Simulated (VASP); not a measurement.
Input of a VASP 6.6.1 run:

Contents of INCAR:

```
SYSTEM = TmHOs
  PREC = Accurate
  ENCUT = 600
  EDIFF = 1E-6
  ISMEAR = 0
  SIGMA = 0.2
  LREAL = .False.
  LASPH = .True.
  NELM = 200
  ALGO = Normal
  ISIF = 2
  LWAVE = .False.
  LCHARG = .True.
  GGA = PE
  LELF = .True.
  LVHAR = .True.
  NBANDS = 16
  GGA_COMPAT = .False.
  LMAXMIX = 6
```

The input KPOINTS:

```
regular mesh
0
Gamma
  6 6 6
  0 0 0
```

File POSCAR:

```
TmHOs
1.0
    2.3252886116      1.3425060059      2.2887935518
   -2.3252886116      1.3425060059      2.2887935518
    0.0000000000     -2.6850120117      2.2887935518
Tm H Os
1 1 1
Direct
    1.0023192927      1.0023192927      1.0023192927
    0.3053149426      0.3053149426      0.3053149426
    0.5413657448      0.5413657448      0.5413657448
```

Potentials or basis: VASP PAW PBE potentials, release 64 (Tm_3, H, Os), 4f in core.

Run with:

```console
$ cat potpaw_PBE.64/Tm_3/POTCAR potpaw_PBE.64/H/POTCAR potpaw_PBE.64/Os/POTCAR > POTCAR
$ mpirun -np 1 vasp_std > vasp.out
```

Q: What does it give for the pressure?

A: 1.0 GPa.

Q: What does it give for the largest force?

A: 0.070 eV/Å.

Forces in eV/Å, atoms in the order of the input:
```
Tm   0.000  0.000 -0.040
H    0.000  0.000 -0.031
Os   0.000  0.000  0.070
```

Caveat: spin-orbit coupling is left out, which moves the levels of the heavy elements; the 4f electrons are frozen in the core, so they carry no moment and show no levels. Spin polarisation is off, so any magnetic state and its effect on volume and gap are missing.

Timing: the PBE single point behind this (3 atoms in its input) needed 14 s on one MPI rank of Intel Xeon Platinum 8488C (Sapphire Rapids). The host was shared with other jobs.
